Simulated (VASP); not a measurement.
# In15SnP16 (a cell with a defect) in VASP: single point with PBE

Aim: the single point of In15SnP16 (a cell with a defect) with PBE.

Everything below comes from runs of VASP 6.6.1. Logs are shortened: lines on timing, memory, paths and dates and some standing lists are left out, and cuts for length are marked.

### 1 The cell of the first run

The cell holds a defect, 32 atoms: a = 10.233 Å, b = 10.233 Å, c = 10.233 Å, α = 109.47°, β = 109.47°, γ = 109.47°.

### 2 Single point, PBE, collinear spin

INCAR reads:

```
PREC = Accurate
ENCUT = 400
EDIFF = 1E-6
ISMEAR = 0
SIGMA = 0.01
LREAL = Auto
LASPH = True
NELM = 200
ALGO = Normal
ISIF = 2
LWAVE = False
LCHARG = False
ISPIN = 2
MAGMOM = 0.03 0.01 0.01 0.03 0.01 0.01 0.03 0.01 0.01 0.03 0.03 0.03 0.03 0.03 0.02 0.13 0.02 0.08 0.02 0.03 0.08 0.08 0.02 0.02 0.02 0.02 0.09 0.02 0.03 0.02 0.02 0.03
LORBIT = 11
NUPDOWN = 2.0
GGA = PE
NELECT = 290.0
NBANDS = 170
GGA_COMPAT = False
```

KPOINTS reads:

```
Automatic mesh
0
Gamma
  1 1 1
  0.25 0.25 0.25
```

POSCAR reads:

```
In15SnP16
1.0
   -5.9082634700      5.9082634700     -5.9082634700
    5.9082634700      5.9082634700      5.9082634700
    5.9082634700     -5.9082634700     -5.9082634700
In Sn P
15 1 16
Direct
   -0.0011727580     -0.0015734529     -0.0028932483
   -0.0006767062      0.2504873531      0.7510663077
   -0.0001442743      0.5014125912      0.4996718372
   -0.0014865238      0.7474552680      0.2482171051
    0.2502083473     -0.0007219160      0.7506991968
    0.2502076521      0.5012975297      0.2484518906
    0.2491199577      0.7499948165     -0.0004570087
    0.5016906497     -0.0003948921      0.4997224538
    0.5015494749      0.2506424932      0.2489378943
    0.5014654796      0.5011485264      0.0011679272
    0.5015096742      0.7520718234      0.7510223296
    0.7472650306     -0.0014944049      0.2478024177
    0.7498582913      0.2491678315     -0.0005986571
    0.7517857718      0.5014784062      0.7504708967
    0.7500110236      0.7502219773      0.4989394534
    0.2485029073      0.2486696746      0.4983502999
    0.0005391322      0.0005975081      0.7482048053
   -0.0026136546      0.2508390175      0.5003431807
    0.0005940056      0.4986593615      0.2497537368
    0.0011856964      0.7516020807      0.0012789834
    0.2512118419     -0.0023376141      0.5003630670
    0.2511510101      0.2511535128      0.2471756137
    0.2509088410      0.5012789288     -0.0006418255
    0.2510094401      0.7502172056      0.7508365816
    0.4986888313      0.0007429359      0.2498239944
    0.5011483663      0.2506100038     -0.0006138068
    0.5042131831      0.5042582983      0.7534035051
    0.5013157050      0.7501937414      0.5001783214
    0.7519747481      0.0013505097      0.0012226421
    0.7500874902      0.2511293079      0.7507831449
    0.7506367585      0.5016943404      0.5001298387
    0.7517144457      0.7518653059      0.2509460979
```

Potentials or basis: VASP PAW PBE potentials, release 64 (In_d, Sn_d, P).

Launch:

```sh
cat potpaw_PBE.64/In_d/POTCAR potpaw_PBE.64/Sn_d/POTCAR potpaw_PBE.64/P/POTCAR > POTCAR
mpirun -np 1 vasp_std > vasp.out
```

OUTCAR:

```text
PREC = Accurate
   ENCUT = 400
   EDIFF = 1E-6
   ISMEAR = 0
   LREAL = Auto
   LASPH = True
   NELM = 200
   ISIF = 2
   ISPIN = 2
   LORBIT = 11
   NUPDOWN = 2.0
   GGA = PE
   NELECT = 290.0

 ion  position               nearest neighbor table
   1  0.999  0.998  0.997-  20 2.55  29 2.55  17 2.56  22 2.58
   2  0.999  0.250  0.751-  30 2.55  17 2.55  18 2.56  23 2.56
   3  1.000  0.501  0.500-  19 2.55  31 2.55  18 2.56  24 2.56
   4  0.999  0.747  0.248-  32 2.55  20 2.55  19 2.56  21 2.58
   5  0.250  0.999  0.751-  17 2.55  24 2.55  21 2.56  26 2.56
   6  0.250  0.501  0.248-  19 2.55  23 2.55  22 2.56  28 2.56
[... 24 lines left out ...]
  31  0.751  0.502  0.500-  15 2.55   3 2.55  14 2.56   9 2.56
  32  0.752  0.752  0.251-  15 2.55  12 2.55   4 2.55  10 2.56

  LATTYP: Found a body centered cubic cell.
 ALAT       =    11.8165269400

  Lattice vectors:

 A1 = (  -5.9082634700,   5.9082634700,  -5.9082634700)
 A2 = (   5.9082634700,   5.9082634700,   5.9082634700)
 A3 = (   5.9082634700,  -5.9082634700,  -5.9082634700)

Analysis of symmetry for initial positions (statically):
=====================================================================
 Subroutine PRICEL returns:
 Original cell was already a primitive cell.

 Routine SETGRP: Setting up the symmetry group for a
 body centered cubic supercell.

 Subroutine GETGRP returns: Found  1 space group operations
 (whereof  1 operations were pure point group operations)
 out of a pool of 48 trial point group operations.

The static configuration has the point symmetry C_1 .

Analysis of symmetry for dynamics (positions and initial velocities):
=====================================================================
 Subroutine PRICEL returns:
 Original cell was already a primitive cell.

 Routine SETGRP: Setting up the symmetry group for a
 body centered cubic supercell.

 Subroutine GETGRP returns: Found  1 space group operations
 (whereof  1 operations were pure point group operations)
 out of a pool of 48 trial point group operations.

The dynamic configuration has the point symmetry C_1 .

Analysis of structural, dynamic, and magnetic symmetry:
=====================================================================
 Subroutine PRICEL returns:
 Original cell was already a primitive cell.

 Routine SETGRP: Setting up the symmetry group for a
 body centered cubic supercell.

 Subroutine GETGRP returns: Found  1 space group operations
 (whereof  1 operations were pure point group operations)
 out of a pool of 48 trial point group operations.

The overall configuration has the point symmetry C_1 .

 Subroutine INISYM returns: Found  1 space group operations
 (whereof  1 operations are pure point group operations),
 and found     1 'primitive' translations

----------------------------------------------------------------------------------------

                                     Primitive cell

  volume of cell :     824.9727

  direct lattice vectors                    reciprocal lattice vectors
    -5.908263470  5.908263470 -5.908263470     0.000000000  0.084627235 -0.084627235
     5.908263470  5.908263470  5.908263470     0.084627235  0.084627235  0.000000000
     5.908263470 -5.908263470 -5.908263470     0.084627235  0.000000000 -0.084627235

  length of vectors
    10.233412515 10.233412515 10.233412515     0.119680983  0.119680983  0.119680983

  position of ions in fractional coordinates (direct lattice)
     0.998827242  0.998426547  0.997106752
     0.999323294  0.250487353  0.751066308
     0.999855726  0.501412591  0.499671837
     0.998513476  0.747455268  0.248217105
     0.250208347  0.999278084  0.750699197
     0.250207652  0.501297530  0.248451891
[... 24 lines left out ...]
     0.750636759  0.501694340  0.500129839
     0.751714446  0.751865306  0.250946098

  ion indices of the primitive-cell ions
   primitive index   ion index
                 1           1
                 2           2
                 3           3
                 4           4
                 5           5
                 6           6
[... 24 lines left out ...]
                31          31
                32          32

----------------------------------------------------------------------------------------

 KPOINTS: Automatic mesh

Automatic generation of k-mesh.
 Grid dimensions read from file:
 generate k-points for:    1    1    1

 Generating k-lattice:

  Cartesian coordinates                     Fractional coordinates (reciprocal lattice)
     0.000000000  0.084627235 -0.084627235     1.000000000  0.000000000  0.000000000
     0.084627235  0.084627235  0.000000000     0.000000000  1.000000000  0.000000000
     0.084627235  0.000000000 -0.084627235     0.000000000  0.000000000  1.000000000

  Length of vectors
     0.119680983  0.119680983  0.119680983

  Shift w.r.t. Gamma in fractional coordinates (k-lattice)
     0.250000000  0.250000000  0.250000000

 Subroutine IBZKPT returns following result:
 ===========================================

 Found      1 irreducible k-points:

 Following reciprocal coordinates:
            Coordinates               Weight
  0.250000  0.250000  0.250000      2.000000
   k-points           NKPTS =      1   k-points in BZ     NKDIM =      1   number of bands    NBANDS=    170
   number of dos      NEDOS =    301   number of ions     NIONS =     32
   total plane-waves  NPLWV = 343000
   dimension x,y,z NGX =    70 NGY =   70 NGZ =   70
   dimension x,y,z NGXF=   140 NGYF=  140 NGZF=  140
   ions per type =              15   1  16
   NGX,Y,Z   is equivalent  to a cutoff of  11.37, 11.37, 11.37 a.u.
   NGXF,Y,Z  is equivalent  to a cutoff of  22.74, 22.74, 22.74 a.u.
 SYSTEM =  unknown system
   PREC   = accura    normal or accurate (medium, high low for compatibility)
   ISTART =      0    job   : 0-new  1-cont  2-samecut
   ICHARG =      2    charge: 1-file 2-atom 10-const
   ISPIN  =      2    spin polarized calculation?
   LNONCOLLINEAR =      F non collinear calculations
   LSORBIT =      F    spin-orbit coupling
   LASPH  =      T    aspherical Exc in radial PAW
   ENCUT  =  400.0 eV  29.40 Ry    5.42 a.u.  16.69 16.69 16.69*2*pi/ulx,y,z
   NELM   =    200;   NELMIN=  2; NELMDL= -5     # of ELM steps
   EDIFF  = 0.1E-05   stopping-criterion for ELM
   LREAL  =      T    real-space projection
   EDIFFG = 0.1E-04   stopping-criterion for IOM
   NSW    =      0    number of steps for IOM
   IBRION =     -1    ionic relax: 0-MD 1-quasi-New 2-CG
   NFREE  =      0    steps in history (QN), initial steepest desc. (CG)
   ISIF   =      2    stress and relaxation
   ISYM   =      2    0-nonsym 1-usesym 2-fastsym
   POTIM  = 0.5000    time-step for ionic-motion
   TEBEG  =    0.0;   TEEND  =   0.0 temperature during run
   PSTRESS=    0.0 pullay stress
   NELECT =     290.0000    total number of electrons
   NUPDOWN=       2.0000    fix difference up-down
   EMIN   =  10.00;   EMAX   =-10.00  energy-range for DOS
   EFERMI =   0.00;   METHOD = LEGACY
   ISMEAR =     0;   SIGMA  =   0.01  broadening in eV -4-tet -1-fermi 0-gaus
   EFERMI_NEDOS =   21; number of points for ismear=-14 and -15
   IALGO  =     38    algorithm
   IMIX   =      4    mixing-type and parameters
     AMIX     =   0.40;   BMIX     =  1.00
     AMIX_MAG =   1.60;   BMIX_MAG =  1.00
  volume/ion in A,a.u.               =      25.78       173.97
  Fermi-wavevector in a.u.,A,eV,Ry     =   1.155387  2.183366 18.162691  1.334920
  Thomas-Fermi vector in A             =   2.292016
   LORBIT       =     11    0 simple, 1 ext, 2 COOP (PROOUT), +10 PAW based schemes
   GGA     = PE    functional components
   LHFCALC =     F    Hartree Fock is set to
   AEXX    =    0.0000 exact exchange contribution
   IVDW    =     0    specifies the selected vdW correction
   LEPSILON=     F    determine dielectric tensor
   LRPA    =     F    only Hartree local field effects (RPA)
 spin polarized calculation
 Gauss-broadening in eV      SIGMA  =   0.01
  energy-cutoff  :      400.00
  volume of cell :      824.97
 maximum number of plane-waves:     14996
 NGX is ok and might be reduce to    70
   NGX = 33   NGY = 33   NGZ = 33

 number of electron     290.0000057 magnetization       2.0000726

 Free energy of the ion-electron system (eV)
  ---------------------------------------------------
  ext. energy  EPLUGINS =         0.00000000
  ---------------------------------------------------
  free energy    TOTEN  =      -126.40029604 eV

  energy without entropy =     -126.39963353  energy(sigma->0) =     -126.39996478

 E-fermi :   4.5912     XC(G=0):  -9.2063

 val. band max:        6.6032162988   @ k =   0.2500   0.2500   0.2500
 cond. band min:       6.3211882930   @ k =   0.2500   0.2500   0.2500
 fundamental gap:     -0.2820280059
 Fermi energy:         6.6180039413

 spin component 1

 k-point     1 :       0.2500    0.2500    0.2500
  band No.  band energies     occupation
      1     -16.1152      1.00000
      2     -16.1140      1.00000
      3     -16.1030      1.00000
      4     -16.0720      1.00000
      5     -16.0709      1.00000
      6      -9.3025      1.00000
[... 149 lines left out ...]
    156       7.4620      0.00000
    157       7.4625      0.00000
 Fermi energy:         4.5911772115

 spin component 2

 k-point     1 :       0.2500    0.2500    0.2500
  band No.  band energies     occupation
      1     -16.0668      1.00000
      2     -16.0650      1.00000
      3     -16.0492      1.00000
      4     -16.0165      1.00000
      5     -16.0144      1.00000
      6      -9.2926      1.00000
[... 149 lines left out ...]
    156       7.5247      0.00000
    157       7.5278      0.00000
 [bands above 157 left out]

------------------------ aborting loop because EDIFF is reached ----------------------------------------

  FORCE on cell =-STRESS in cart. coord.  units (eV):
  Direction    XX          YY          ZZ          XY          YZ          ZX
  --------------------------------------------------------------------------------------
  -------------------------------------------------------------------------------------
  Total       25.7003845     25.7581203     25.7035169     -1.8580799      1.8340393      2.2032267
  in kB       49.9126526     50.0247812     49.9187359     -3.6085723      3.5618831      4.2788811
  external PRESSURE =      49.9520566 kB  Pullay stress =       0.0000000 kB

 VOLUME and BASIS-vectors are now :
 -----------------------------------------------------------------------------
  energy-cutoff  :      400.00
  volume of cell :      824.97
      direct lattice vectors                 reciprocal lattice vectors
    -5.908263470  5.908263470 -5.908263470     0.000000000  0.084627235 -0.084627235
     5.908263470  5.908263470  5.908263470     0.084627235  0.084627235  0.000000000
     5.908263470 -5.908263470 -5.908263470     0.084627235  0.000000000 -0.084627235

 POSITION                                       TOTAL-FORCE (eV/Angst)
 -----------------------------------------------------------------------------------
      5.88880      5.90913     -5.89354         0.007748      0.012254      0.005574
      0.01318      2.94671     -8.86182        -0.004228      0.000568     -0.003522
      0.00726      5.91770     -5.89713         0.010106      0.005713      0.000953
     -0.01679      8.84911     -2.94985         0.000846      0.004131     -0.003792
      8.86103      2.94697     -0.00963         0.003986      0.003089     -0.000996
      2.95142      2.97217      0.01559         0.008098      0.003907     -0.011164
[... 24 lines left out ...]
      1.48408      4.44420     -4.42572        -0.000931     -0.009574      0.000201
      1.48355      7.40089     -1.48176        -0.007364     -0.002851      0.003686
 -----------------------------------------------------------------------------------
    total drift:                                0.000152     -0.001637      0.001324

  FREE ENERGIE OF THE ION-ELECTRON SYSTEM (eV)
  ---------------------------------------------------
  free  energy   TOTEN  =      -126.4002960354 eV

  energy  without entropy=     -126.3996335306  energy(sigma->0) =     -126.39996478

 total charge

# of ion       s       p       d       tot
------------------------------------------
    1        0.843   0.747   9.897  11.487
    2        0.828   0.756   9.899  11.483
    3        0.827   0.757   9.899  11.483
    4        0.843   0.747   9.897  11.487
    5        0.828   0.756   9.899  11.483
    6        0.829   0.756   9.899  11.483
[... 24 lines left out ...]
   31        1.030   1.499   0.000   2.529
   32        1.041   1.494   0.000   2.534
--------------------------------------------------
tot         30.322  36.270 158.493 225.085

 magnetization (x)

# of ion       s       p       d       tot
------------------------------------------
    1        0.032   0.007   0.001   0.039
    2        0.013   0.008   0.001   0.022
    3        0.011   0.008   0.001   0.020
    4        0.032   0.007   0.001   0.039
    5        0.013   0.008   0.001   0.022
    6        0.013   0.008   0.001   0.022
[... 24 lines left out ...]
   31        0.010   0.006   0.000   0.016
   32        0.022   0.004   0.000   0.025
--------------------------------------------------
tot          0.726   0.350   0.011   1.087
```

It took 11 min on 1 thread of Intel Xeon 8259CL, shared host; peak memory 1 GiB.

What came out:

| Property | Result |
| --- | --- |
| Free energy | -126.4003 eV |
| Largest force | 0.017 eV/Å |
| Net moment | 2.00 μB per cell |
| Site moments | In +0.04, +0.02, +0.03 (each value once); Sn +0.16; P +0.01, +0.06, +0.02, +0.03, +0.07 (each value once) μB |
| Valence electrons inside the program's atomic spheres | In 11.49, 11.48 (each value once); Sn 12.31; P 2.53, 2.52, 2.54 (each value once) |

Forces on the atoms (eV/Å):
```
In   0.008  0.012  0.006
In  -0.004  0.001 -0.004
In   0.010  0.006  0.001
In   0.001  0.004 -0.004
In   0.004  0.003 -0.001
In   0.008  0.004 -0.011
In  -0.004  0.004  0.001
In   0.001  0.004 -0.004
In   0.001  0.001 -0.005
In   0.011  0.001 -0.001
In  -0.001  0.009  0.008
In   0.006 -0.002 -0.003
In  -0.003  0.002 -0.002
In  -0.003  0.008 -0.011
In  -0.004  0.004  0.002
Sn  -0.005  0.013 -0.003
P    0.004 -0.003 -0.003
P    0.002 -0.005  0.002
P   -0.001 -0.003  0.005
P   -0.005 -0.005  0.000
P    0.000 -0.006  0.003
P    0.000 -0.009  0.002
P   -0.004  0.004  0.001
P   -0.003 -0.007  0.000
P   -0.004 -0.002  0.000
P   -0.001 -0.001  0.003
P   -0.005 -0.014  0.007
P    0.001 -0.009  0.002
P    0.000  0.001  0.003
P   -0.001 -0.003  0.001
P   -0.001 -0.010  0.000
P   -0.007 -0.003  0.004
```

Caveat: the k points lie up to 0.75 Å⁻¹ apart; the cell carries a net charge on a neutralising background, which shifts energy and pressure; the cell is charged against a uniform background, so pressure and absolute levels hang on convention; spin-orbit coupling is left out, which moves the levels of the heavy elements; the total moment is fixed, so each spin has its own Fermi level and the state may be an excited one.
